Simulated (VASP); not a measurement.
# Te2Mo (P6_3/mmc) in VASP: relaxation of cell and atoms with LDA

Aim: the relaxation of cell and atoms of Te2Mo with LDA.

All numbers are computed with VASP 6.6.1; they aren't measurements. Logs are shortened: lines on timing, memory, paths and dates and some standing lists are left out, and cuts for length are marked.

### 1 The cell of the first run

The structure is hexagonal, space group P6_3/mmc (No. 194). The conventional cell has a = 3.473 Å, b = 3.473 Å, c = 13.782 Å, α = 90.00°, β = 90.00°, γ = 120.00°. Te (site symmetry 3m) has 3 Mo at 2.69 Å and 7 Te at 3.47 to 3.59 Å within 3.6 Å. Mo (site symmetry -6m2) has 6 Te at 2.69 Å and 6 Mo at 3.47 Å within 3.5 Å.

### 2 Relaxation of cell and atoms, LDA

INCAR reads:

```
SYSTEM = Te2Mo
PREC = Accurate
ENCUT = 500
EDIFF = 1E-7
ISMEAR = 0
SIGMA = 0.01
LREAL = .False.
LASPH = .True.
NELM = 120
ALGO = Normal
ISIF = 3
LWAVE = .False.
LCHARG = .False.
IBRION = 2
NSW = 80
EDIFFG = -0.001
GGA_COMPAT = .False.
NELMIN = 4
```

KPOINTS reads:

```
Automatic mesh
0
Gamma
  10 10 2
  0 0 0
```

POSCAR reads:

```
Te2Mo
1.0
    3.4731690474      0.0000000000      0.0000000000
   -1.7365845237      3.0078526266      0.0000000000
    0.0000000000      0.0000000000     13.7821853177
Te Mo
4 2
Direct
    0.3333333333      0.6666666667      0.6196864431
    0.6666666667      0.3333333333      0.1196864431
    0.6666666667      0.3333333333      0.3803135569
    0.3333333333      0.6666666667      0.8803135569
    0.3333333333      0.6666666667      0.2500000000
    0.6666666667      0.3333333333      0.7500000000
```

Potentials or basis: VASP PAW LDA potentials, release 64 (Te, Mo_sv).

Command:

```bash
$ cat potpaw_LDA.64/Te/POTCAR potpaw_LDA.64/Mo_sv/POTCAR > POTCAR
$ mpirun -np 1 vasp_std > vasp.out
```

OUTCAR:

```text
SYSTEM = Te2Mo
   PREC = Accurate
   ENCUT = 500
   EDIFF = 1E-7
   ISMEAR = 0
   LREAL = .False.
   LASPH = .True.
   NELM = 120
   ISIF = 3
   IBRION = 2
   NSW = 80
   EDIFFG = -0.001
   NELMIN = 4

 ion  position               nearest neighbor table
   1  0.333  0.667  0.620-   6 2.69   6 2.69   6 2.69   4 3.59
   2  0.667  0.333  0.120-   5 2.69   5 2.69   5 2.69   3 3.59
   3  0.667  0.333  0.380-   5 2.69   5 2.69   5 2.69   2 3.59
   4  0.333  0.667  0.880-   6 2.69   6 2.69   6 2.69   1 3.59
   5  0.333  0.667  0.250-   2 2.69   3 2.69   2 2.69   3 2.69   2 2.69   3 2.69
   6  0.667  0.333  0.750-   1 2.69   4 2.69   1 2.69   4 2.69   1 2.69   4 2.69

  LATTYP: Found a hexagonal cell.
 ALAT       =     3.4731690474
 C/A-ratio  =     3.9681873038

  Lattice vectors:

 A1 = (   3.4731690474,   0.0000000000,   0.0000000000)
 A2 = (  -1.7365845237,   3.0078526266,   0.0000000000)
 A3 = (   0.0000000000,   0.0000000000,  13.7821853177)

Analysis of symmetry for initial positions (statically):
=====================================================================
 Subroutine PRICEL returns:
 Original cell was already a primitive cell.

 Routine SETGRP: Setting up the symmetry group for a
 hexagonal supercell.

 Subroutine GETGRP returns: Found 24 space group operations
 (whereof 12 operations were pure point group operations)
 out of a pool of 24 trial point group operations.

The static configuration has the point symmetry D_3d.
 The point group associated with its full space group is D_6h.

Analysis of symmetry for dynamics (positions and initial velocities):
=====================================================================
 Subroutine PRICEL returns:
 Original cell was already a primitive cell.

 Routine SETGRP: Setting up the symmetry group for a
 hexagonal supercell.

 Subroutine GETGRP returns: Found 24 space group operations
 (whereof 12 operations were pure point group operations)
 out of a pool of 24 trial point group operations.

The dynamic configuration has the point symmetry D_3d.
 The point group associated with its full space group is D_6h.

 Subroutine INISYM returns: Found 24 space group operations
 (whereof 12 operations are pure point group operations),
[... 121 lines left out ...]
   IALGO  =     38    algorithm
   IMIX   =      4    mixing-type and parameters
     AMIX     =   0.40;   BMIX     =  1.00
     AMIX_MAG =   1.60;   BMIX_MAG =  1.00
  volume/ion in A,a.u.               =      24.00       161.94
  Fermi-wavevector in a.u.,A,eV,Ry     =   1.165849  2.203136 18.493102  1.359205
  Thomas-Fermi vector in A             =   2.302370
   LORBIT       =      0    0 simple, 1 ext, 2 COOP (PROOUT), +10 PAW based schemes
   GGA     = CA    functional components
   LHFCALC =     F    Hartree Fock is set to
   AEXX    =    0.0000 exact exchange contribution
   IVDW    =     0    specifies the selected vdW correction
   LEPSILON=     F    determine dielectric tensor
   LRPA    =     F    only Hartree local field effects (RPA)
 conjugate gradient relaxation of ions
 non-spin polarized calculation
 Gauss-broadening in eV      SIGMA  =   0.01
  energy-cutoff  :      500.00
  volume of cell :      143.98
 maximum number of plane-waves:      3687
 NGX is ok and might be reduce to    28

--------------------------------------- Ionic step        1  -------------------------------------------

 number of electron      51.9999998 magnetization

 Free energy of the ion-electron system (eV)
  ---------------------------------------------------
  ext. energy  EPLUGINS =         0.00000000
  ---------------------------------------------------
  free energy    TOTEN  =       -41.26345830 eV

  energy without entropy =      -41.26345830  energy(sigma->0) =      -41.26345830

------------------------ aborting loop because EDIFF is reached ----------------------------------------

  FORCE on cell =-STRESS in cart. coord.  units (eV):
  Direction    XX          YY          ZZ          XY          YZ          ZX
  --------------------------------------------------------------------------------------
  -------------------------------------------------------------------------------------
  Total        0.1954969      0.1954969      0.3549993      0.0000000      0.0000000      0.0000000
  in kB        2.1754543      2.1754543      3.9503680      0.0000000      0.0000000      0.0000000
  external PRESSURE =       2.7670922 kB  Pullay stress =       0.0000000 kB
[... 101 lines left out ...]
  FREE ENERGIE OF THE ION-ELECTRON SYSTEM (eV)
  ---------------------------------------------------
  free  energy   TOTEN  =       -41.2638602354 eV

  energy  without entropy=      -41.2638602354  energy(sigma->0) =      -41.26386024

[... ionic steps 4 to 11 ...]

--------------------------------------- Ionic step       12  -------------------------------------------

 number of electron      51.9999998 magnetization

------------------------ aborting loop because EDIFF is reached ----------------------------------------
[... 75 lines left out ...]
--------------------------------------- Ionic step       14  -------------------------------------------

 number of electron      51.9999997 magnetization

 Free energy of the ion-electron system (eV)
  ---------------------------------------------------
  ext. energy  EPLUGINS =         0.00000000
  ---------------------------------------------------
  free energy    TOTEN  =       -41.26393178 eV

  energy without entropy =      -41.26393178  energy(sigma->0) =      -41.26393178

 E-fermi :   8.6629     XC(G=0): -10.8514

 val. band max:        8.5521927261   @ k =   0.0000   0.0000   0.0000
 cond. band min:       9.1794535983   @ k =   0.2000   0.2000   0.0000
 fundamental gap:      0.6272608722
 Fermi energy:         8.6628720565

 k-point     1 :       0.0000    0.0000    0.0000
  band No.  band energies     occupation
      1     -51.8991      2.00000
      2     -51.8991      2.00000
      3     -26.2862      2.00000
      4     -26.2862      2.00000
      5     -26.1179      2.00000
      6     -26.1179      2.00000
[... 805 lines left out ...]
     30      10.2177      0.00000
     31      11.3542      0.00000

 [... further k-points ...]

------------------------ aborting loop because EDIFF is reached ----------------------------------------

  FORCE on cell =-STRESS in cart. coord.  units (eV):
  Direction    XX          YY          ZZ          XY          YZ          ZX
  --------------------------------------------------------------------------------------
  -------------------------------------------------------------------------------------
  Total       -0.0036895     -0.0036895     -0.0046078     -0.0000000     -0.0000000      0.0000000
  in kB       -0.0410435     -0.0410435     -0.0512587     -0.0000000     -0.0000000      0.0000000
  external PRESSURE =      -0.0444486 kB  Pullay stress =       0.0000000 kB
[... 21 lines left out ...]
  FREE ENERGIE OF THE ION-ELECTRON SYSTEM (eV)
  ---------------------------------------------------
  free  energy   TOTEN  =       -41.2639317775 eV

  energy  without entropy=      -41.2639317775  energy(sigma->0) =      -41.26393178

 reached required accuracy - stopping structural energy minimisation
```

Wall time 18 min (1 thread of Oxide Virtual Turin-like, shared host); peak memory 0.25 GiB.

What came out:

```
Free energy                           : -41.2639 eV
Relaxed volume                        : 24.00 Å³/atom
Relaxed cell                          : a = 3.475 Å, b = 3.475 Å, c = 13.775 Å, α = 90.00°, β = 90.00°, γ = 120.00°
Space group after relaxing (to 0.1 Å) : P6_3/mmc (No. 194)
Energy gained by relaxing             : 0.1 meV/atom
Ionic steps                           : 14
Pressure after relaxing               : 0.0 GPa
Band gap on the k mesh                : 0.63 eV (least direct gap 1.20 eV)
```

The path:
| step | energy change (eV) | largest force (eV/Å) | pressure (GPa) | volume (Å³) |
| --- | --- | --- | --- | --- |
| 1 | 0.0000 | 0.0589 | 0.28 | 143.98 |
| 2 | 0.0010 | 0.0818 | -0.59 | 144.84 |
| 3 | -0.0004 | 0.0098 | -0.03 | 144.28 |
| 4 | -0.0004 | 0.0107 | -0.03 | 144.27 |
| 5 | -0.0004 | 0.0116 | -0.02 | 144.27 |
| 6 | -0.0004 | 0.0091 | 0.00 | 144.22 |
| 7 | -0.0004 | 0.0051 | 0.01 | 144.13 |
| 8 | -0.0004 | 0.0040 | 0.01 | 144.11 |
| 9 | -0.0005 | 0.0008 | 0.00 | 144.10 |
| 10 | -0.0005 | 0.0055 | -0.04 | 144.09 |
| 11 | -0.0005 | 0.0012 | -0.02 | 144.04 |
| 12 | -0.0005 | 0.0030 | 0.01 | 144.00 |
| 13 | -0.0005 | 0.0020 | 0.01 | 144.01 |
| 14 | -0.0005 | 0.0003 | 0.00 | 144.02 |

Final structure:
```xyz
6
Lattice="3.4746 0.0000 0.0000 -1.7373 3.0091 0.0000 0.0000 0.0000 13.7753" Properties=species:S:1:pos:R:3 pbc="T T T"
Te    0.0000    2.0061    8.5321
Te    1.7373    1.0030    1.6445
Te    1.7373    1.0030    5.2431
Te    0.0000    2.0061   12.1308
Mo    0.0000    2.0061    3.4438
Mo    1.7373    1.0030   10.3314
```

Caveat: spin-orbit coupling is left out, which moves the levels of the heavy elements.
